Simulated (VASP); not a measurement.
Input of a VASP 6.6.1 run:

Contents of INCAR:

```
SYSTEM = LiMg3
  PREC = Accurate
  ENCUT = 520
  EDIFF = 1E-6
  ISMEAR = 1
  SIGMA = 0.05
  LREAL = .False.
  LASPH = .True.
  NELM = 80
  ALGO = Normal
  ISIF = 2
  LWAVE = .False.
  LCHARG = .False.
  GGA = PS
  NBANDS = 12
```

The input KPOINTS:

```
regular mesh
0
Gamma
  4 4 4
  0 0 0
```

The input POSCAR:

```
LiMg3
1.0
    4.4110700000      0.0000000000      0.0000000000
    0.0000000000      4.4110700000      0.0000000000
    0.0000000000      0.0000000000      4.4110700000
Li Mg
1 3
Direct
    0.9814300000      0.0257800000      0.0261400000
    0.5090600000      0.5052300000      0.0105000000
    0.4875800000      0.9837468095      0.5320500000
    0.9893200000      0.4533000000      0.4869700000
```

Potentials or basis: VASP PAW PBE potentials, release 64 (Li_sv, Mg).

The run is started by

```sh
$ cat potpaw_PBE.64/Li_sv/POTCAR potpaw_PBE.64/Mg/POTCAR > POTCAR
$ mpirun -np 1 vasp_std > vasp.out
```

(1) What does it give for the largest force?

Answers

(1) 0.640 eV/Å.

Caveat: the PAW data sets were made with another functional, which shifts forces and pressure a little.

Time and hardware: the PBEsol single point behind this (4 atoms in its input) needed 28 s of wall time on one MPI rank of Intel Xeon Platinum 8375C (Ice Lake). The host was shared with other jobs, which can slow a run.
